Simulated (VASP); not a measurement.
# TiTeW3: single point with PBE

Crystal: TiTeW3.

```
CELL_PARAMETERS angstrom
4.68724 0.00000 0.00000
0.00000 4.68724 0.00000
0.00000 0.00000 4.68724
ATOMIC_POSITIONS crystal
Ti 0.00000 0.00000 0.00000
Te 0.50000 0.50000 0.50000
W 0.00000 0.50000 0.50000
W 0.50000 0.00000 0.50000
W 0.50000 0.50000 0.00000
```

The cell was built from a structure type or drawn by symmetry, and may not be a known phase.

```
Program                : VASP 6.6.1
Task                   : single point
Functional             : PBE
Potentials or basis    : VASP PAW PBE potentials, release 64 (Ti_sv, Te, W_sv)
Cutoff                 : 500 eV
k mesh                 : 4 × 4 × 4
Occupations            : gaussian, width 0.1 eV
Spin                   : no spin polarisation
Dipole correction      : no
Further INCAR settings : ALGO = Normal; EDIFF = 1e-06; NBANDS = 38
```

```json
{
  "Pressure": "16.9 GPa",
  "Band gap on the k mesh": "zero (bands 30 and 31 overlap by 0.71 eV)"
}
```

Levels at points of the mesh, in eV from the Fermi level:
| k point | band 27 | band 28 | band 29 | band 30 | band 31 | band 32 | band 33 | band 34 |
| --- | --- | --- | --- | --- | --- | --- | --- | --- |
| (0.00, 0.00, 0.00) | -0.41 | -0.41 | -0.41 | -0.25 | -0.25 | 1.70 | 1.70 | 2.30 |
| (0.50, 0.00, 0.00) | -1.10 | -0.34 | -0.16 | 0.45 | 0.45 | 0.53 | 0.53 | 0.60 |
| (0.50, 0.50, 0.00) | -1.48 | -0.98 | -0.98 | -0.34 | 0.03 | 0.44 | 0.85 | 0.91 |
| (0.50, 0.50, 0.50) | -1.14 | -0.51 | -0.51 | -0.51 | 0.09 | 0.09 | 1.34 | 1.34 |

Wall time 27 s on 1 thread of Intel(R) Xeon(R) Platinum 8488C (Sapphire Rapids), with other jobs on the host, peak memory 0.22 GiB.

Caveat: the cell stands under pressure; spin-orbit coupling is left out, which moves the levels of the heavy elements.
